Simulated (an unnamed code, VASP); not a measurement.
## CaF2 in VASP and in the unnamed code

Contents of INCAR:

```
ALGO = Normal
EDIFF = 1E-6
ENCUT = 600
GGA = PE
GGA_COMPAT = False
ISIF = 2
ISMEAR = 0
LASPH = True
LCHARG = False
LREAL = False
LWAVE = False
NBANDS = 19
NELM = 120
PREC = Accurate
SIGMA = 0.05
```

File KPOINTS:

```
k-points
0
Gamma
  10 10 10
```

POSCAR

```
CaF2
1.0
    0.0000000000      2.8832910181      2.4507973654
    2.8832910181      0.0000000000      2.4507973654
    2.8832910181      2.8832910181      0.0000000000
Ca F
1 2
Direct
    0.0000000000      0.0000000000      0.0000000000
    0.2500000000      0.2500000000      0.2500000000
    0.7500000000      0.7500000000      0.7500000000
```

Input for the unnamed code:

```yaml
crystal:
  lattice:
    - [0.0, 2.8832910181, 2.4507973654]
    - [2.8832910181, 0.0, 2.4507973654]
    - [2.8832910181, 2.8832910181, 0.0]
  atoms:
    - { symbol: Ca, position: [0.0, 0.0, 0.0] }
    - { symbol: F, position: [0.25, 0.25, 0.25] }
    - { symbol: F, position: [0.75, 0.75, 0.75] }
basis:
  ecutwfc: 420
kpoints:
  mp_grid: { grid: [10, 10, 10] }
hamiltonian:
  xc: pbe
scf:
  occupations: { method: gaussian, width: 0.05 }
output:
  forces: true
  stress: true
  eigenvalues: true
```

Alike in both runs: task single point; functional PBE; k mesh 10 × 10 × 10; occupations gaussian, width 0.05 eV; no spin polarisation.

|  | VASP | unnamed code |
| --- | --- | --- |
| version | VASP 6.6.1 | unnamed code |
| potentials or method | VASP PAW PBE potentials, release 64 (Ca_sv, F), cutoff 600 eV | scalar-relativistic, plane waves, PAW |
| valence electrons in the cell | 24 | 24 |

|  | VASP | unnamed code | unnamed code less VASP |
| --- | --- | --- | --- |
| gap on the k mesh at the Fermi level (eV) | 6.09 | 6.11 | +0.021 |
| least direct gap on the mesh (eV) | 6.23 | 6.25 | +0.021 |
| pressure (GPa) | 2.7 | 2.5 | -0.21 |
| traceless stress, the component that is largest in VASP (GPa) | 13.38 | 13.46 | +0.078 |

With one functional, cell and mesh, what is left measures potentials, basis and numerics.

Run times:

- unnamed code: 8.2 s of wall time on 1 thread of an Intel Xeon at 2.5 GHz (Skylake/Cascade Lake), started by `dft run input.yaml --threads 1 --pin off --max-ram 2560MiB --backend cpu --events-out ev --progress --plain --runs-dir out`.

Each run was timed once on a shared host, so it is rough. A run may also have computed things that aren't shown. The unnamed code was a development build. These times show the scale of the cost.
